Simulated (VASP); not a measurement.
P, 1 atom in the cell. The structure is cubic, space group Im-3m (No. 229). The conventional cell has a = 3.224 Å, b = 3.224 Å, c = 3.224 Å, α = 90.00°, β = 90.00°, γ = 90.00°. Within 3.7 Å of P (site symmetry m-3m) lie 14 P at 2.79 to 3.22 Å. This isn't the form of P at room conditions, which is orthorhombic.

| Item | Value |
| --- | --- |
| Program | VASP 6.6.1 |
| Task | single point |
| Functional | LDA |
| Potentials or basis | VASP PAW LDA potentials, release 64 (P) |
| Cutoff | 500 eV |
| k mesh | 8 × 8 × 8 |
| Occupations | gaussian, width 0.1 eV |
| Spin | no spin polarisation |
| Dipole correction | no |
| Further INCAR settings | ALGO = Normal; EDIFF = 1e-06; NBANDS = 8 |

Potentials or basis: VASP PAW LDA potentials, release 64 (P).

Launch:

```bash
$ cat potpaw_LDA.64/P/POTCAR > POTCAR
$ mpirun -np 1 vasp_std > vasp.out
```

Hardware: 1 thread of Intel Xeon 8481C (shared host).

Q: How long does it take, and how much memory?

A: Wall time 2.6 s on 1 thread of Intel Xeon 8481C (shared host), peak memory 0.11 GiB. Counts: scf iterations 9, k points 29.
